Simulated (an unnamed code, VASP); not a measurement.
AlAs: VASP beside the unnamed code

```
As Al
1.0
     0.00000    2.84914    2.84914
     2.84914    0.00000    2.84914
     2.84914    2.84914    0.00000
As Al
1 1
Direct
  0.75000 0.75000 0.75000
  0.00000 0.00000 0.00000
```

Change from the starting cell: volume scaled by 1.02.

Alike in both runs: task single point; functional PBEsol; k mesh 8 × 8 × 8; occupations fermi-dirac, width 0.05 eV; no spin polarisation.

|  | VASP | unnamed code |
| --- | --- | --- |
| version | VASP 6.6.1 | unnamed code |
| potentials or method | VASP PAW PBE potentials, release 64 (As, Al), cutoff 500 eV | all-electron LAPW, scalar-relativistic |

The unnamed code gave:

| Quantity | Value |
| --- | --- |
| gap on the k mesh at the Fermi level (eV) | 1.36 |
| least direct gap on the mesh (eV) | 1.81 |
| pressure (GPa) | -0.9 |

**Question.** Estimate VASP's values.

**Answer.** gap on the k mesh at the Fermi level (eV): 1.35; least direct gap on the mesh (eV): 1.83; pressure (GPa): -0.6.

VASP's potentials were made for PBE, not for PBEsol. The unnamed code ran all-electron here, and VASP with PAW potentials.

Time and hardware:

|  | VASP | unnamed code |
| --- | --- | --- |
| wall time | not given | 12 s |
| run on | 1 core | 1 thread |
| processor | Intel Xeon 6975P-C | Arm Neoverse V1 |
| launch command | `mpirun -np 1 vasp_std > vasp.out` | `dft run input.yaml --threads 1 --pin off --max-ram 3072MiB --backend cpu --events-out ev --progress --plain --runs-dir out` |

Each run was timed once on a host shared with other jobs, which can slow it. A time includes anything else that the run computed. The unnamed code was a development build.
